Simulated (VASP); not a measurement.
A run of VASP 6.6.1 is set up as follows.

POSCAR

```
Sn3Se
1.0
    0.0000000000      3.7150206633      3.7150206633
    3.7057562726      0.0092643907      3.7057562726
    3.7057562726      3.7057562726      0.0092643907
Sn Se
3 1
Direct
    0.2500000000      0.2500000000      0.2500000000
    0.7500000000      0.7500000000      0.7500000000
    0.5000000000      0.5000000000      0.5000000000
    0.0000000000      0.0000000000      0.0000000000
```

The input INCAR.step1:

```
PREC = Accurate
ENCUT = 520
ISMEAR = 0
SIGMA = 0.15
LREAL = False
LASPH = True
NELM = 80
NBANDS = 32
GGA = PE
ALGO = Normal
EDIFF = 1E-4
LWAVE = True
LCHARG = False
KPAR = 4
```

File INCAR.step2:

```
PREC = Accurate
ENCUT = 520
EDIFF = 1E-6
ISMEAR = 0
SIGMA = 0.15
LREAL = False
LASPH = True
NELM = 80
ALGO = Normal
ISIF = 2
LWAVE = False
LCHARG = False
METAGGA = R2SCAN
LMIXTAU = True
NBANDS = 32
ISTART = 1
KPAR = 4
```

The input KPOINTS:

```
regular mesh
0
Gamma
  12 12 12
```

Potentials or basis: VASP PAW PBE potentials, release 64 (Sn_d, Se).

The run is started by

```bash
$ cat potpaw_PBE.64/Sn_d/POTCAR potpaw_PBE.64/Se/POTCAR > POTCAR
$ cp INCAR.step1 INCAR
$ mpirun -np 4 vasp_std > vasp.out
$ cp INCAR.step2 INCAR
$ mpirun -np 4 vasp_std > vasp.out
```

What does it give for the band gap on the k mesh?

Zero (bands 24 and 25 overlap by 2.17 eV).

What does it give for the pressure?

0.1 GPa.

Estimate the largest force.

0.013 eV/Å.

Forces on the atoms (eV/Å):
```
Sn   0.013  0.000  0.000
Sn  -0.013  0.000  0.000
Sn   0.000  0.000  0.000
Se   0.000  0.000  0.000
```

Caveat: the cell differs from its parent crystal (strain +0.0050 x Voigt [0, 0, 0, 1, 0, 0]); the PAW data sets were made with another functional, which shifts forces and pressure a little; spin-orbit coupling is left out, which moves the levels of the heavy elements.

Cost: the r2SCAN single point behind this (4 atoms in its input) took 22 min of wall time on 4 MPI ranks of virtual AMD Turin. The host was shared with other jobs, which can slow a run.
